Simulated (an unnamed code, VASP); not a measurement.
One calculation of TiTe2, two programs

POSCAR

```
TiTe2
1.0
    3.8002426009      0.0000000000      0.0000000000
   -1.9001213005      3.2911066330      0.0000000000
    0.0000000000      0.0000000000      6.8980729996
Ti Te
1 2
Direct
    0.0000000000      0.0000000000      0.0000000000
    0.6666666667      0.3333333333      0.2463195005
    0.3333333333      0.6666666667      0.7536804995
```

INCAR.step1

```
SYSTEM = TiTe2
ALGO = Normal ; EDIFF = 1E-4
ENCUT = 520 ; GGA = PE
ISMEAR = 0 ; LASPH = .True.
LCHARG = .False. ; LREAL = .False.
LWAVE = .True. ; NBANDS = 19
NELM = 80 ; PREC = Accurate
SIGMA = 0.1
```

File INCAR.step2:

```
SYSTEM = TiTe2
ALGO = Normal ; EDIFF = 1E-7
ENCUT = 520 ; ISIF = 2
ISMEAR = 0 ; ISTART = 1
LASPH = .True. ; LCHARG = .True.
LELF = .True. ; LMIXTAU = .True.
LREAL = .False. ; LVHAR = .True.
LWAVE = .False. ; METAGGA = R2SCAN
NBANDS = 19 ; NELM = 80
PREC = Accurate ; SIGMA = 0.1
```

KPOINTS

```
k-points
0
Gamma
  12 12 8
  0 0 0
```

Input for the unnamed code:

```yaml
crystal:
  lattice:
    - [3.8002426009, 0.0, 0.0]
    - [-1.9001213005, 3.291106633, 0.0]
    - [0.0, 0.0, 6.8980729996]
  atoms:
    - { symbol: Ti, position: [0.0, 0.0, 0.0] }
    - { symbol: Te, position: [0.6666666667, 0.3333333333, 0.2463195005] }
    - { symbol: Te, position: [0.3333333333, 0.6666666667, 0.7536804995] }
basis:
  ecutwfc: 500
kpoints:
  mp_grid: { grid: [12, 12, 8] }
  band_path:
    path:
      - [[0.0, 0.0, 0.0], [0.5, 0.0, 0.0], [0.33333333, 0.33333333, 0.0], [0.0, 0.0, 0.0], [0.0, 0.0, 0.5], [0.5, 0.0, 0.5], [0.33333333, 0.33333333, 0.5], [0.0, 0.0, 0.5]]
      - [[0.5, 0.0, 0.5], [0.5, 0.0, 0.0]]
      - [[0.33333333, 0.33333333, 0.5], [0.33333333, 0.33333333, 0.0]]
    npoints: 14
hamiltonian:
  xc: r2scan
scf:
  occupations: { method: gaussian, width: 0.1 }
  n_extra_bands: 7
output:
  forces: true
  stress: true
  eigenvalues: true
  populations: true
  dos: { projected: true, de: 0.02, nscf_kmesh: { grid: [18, 18, 12] } }
  bader: true
  write_density: true
  write_potential: true
  elf: true
  volumetric_format: npy
```

Alike in both runs: task single point; functional r2SCAN; k mesh 12 × 12 × 8; occupations gaussian, width 0.1 eV; no spin polarisation.

|  | VASP | unnamed code |
| --- | --- | --- |
| version | VASP 6.6.1 | unnamed code |
| potentials or method | VASP PAW PBE potentials, release 64 (Ti_sv, Te) | scalar-relativistic, plane waves, PAW |
| plane-wave cutoff (eV) | 520 | 500 |
| valence electrons in the cell | 24 | 44 |

```tsv
	VASP	unnamed code	unnamed code less VASP
gap on the k mesh at the Fermi level (eV)	none	none	-
pressure (GPa)	0.1	0.0	-0.11
rms of the force components (eV/Å)	0.008	0.000	-0.0084
```

VASP's potentials were made for PBE, not for r2SCAN. Atom by atom the forces differ by 0.008 eV/Å (rms over components). A gap of «none» marks a metal or a gap that the smearing closes. VASP's potentials hold 24 valence electrons a cell and the unnamed code's 44, so a difference there can come from the potentials and not from the codes.

Neither program's run includes spin-orbit coupling.

Run times:

- unnamed code: 138 s of wall time on 1 thread of an Arm Neoverse V2, started by `dft run input.yaml --threads 1 --pin off --max-ram 2560MiB --backend cpu --events-out ev --progress --plain --runs-dir out`.

Each time is that of a single run on a shared host, so it is rough. A run may also have computed things that aren't shown. The unnamed code was a development build. These times show the scale of the cost.
